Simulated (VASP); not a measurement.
Input of a VASP 6.6.1 run:

The input INCAR:

```
SYSTEM = Ga3P
ALGO = Normal
EDIFF = 1E-6
ENCUT = 500
GGA = PE
GGA_COMPAT = .FALSE.
ISIF = 2
ISMEAR = 0
LASPH = .TRUE.
LCHARG = .FALSE.
LREAL = .FALSE.
LWAVE = .FALSE.
NBANDS = 30
NELM = 120
PREC = Accurate
SIGMA = 0.2
```

KPOINTS

```
k-points
0
G
  5 5 4
  0 0 0
```

File POSCAR:

```
Ga3P
1.0
    4.9103329923      0.0000000000      0.0000000000
   -2.4551664962      4.2524731124      0.0000000000
    0.0000000000      0.0000000000      4.6922861230
Ga P
3 1
Direct
    0.3333333333      0.6666666667      0.0000000000
    0.6666666667      0.3333333333      0.0000000000
    0.0000000000      0.0000000000      0.0000000000
    0.0000000000      0.0000000000      0.5000000000
```

Potentials or basis: VASP PAW PBE potentials, release 64 (Ga_d, P).

Launch:

```console
$ cat potpaw_PBE.64/Ga_d/POTCAR potpaw_PBE.64/P/POTCAR > POTCAR
$ mpirun -np 1 vasp_std > vasp.out
```

Problem. Predict the band gap on the k mesh.

Solution. Zero (bands 22 and 23 overlap by 0.40 eV).

Problem. Predict the pressure.

Solution. 0.2 GPa.

Stress tensor (GPa, compression positive):
```
0.30 0.00 0.00
0.00 0.30 0.00
0.00 0.00 0.01
```

Caveat: semilocal functionals underestimate gaps, and a narrow one can read as zero.

The PBE single point behind this (4 atoms in its input) took 68 s of wall time on one MPI rank of Intel Xeon 8481C. The host was shared with other jobs.
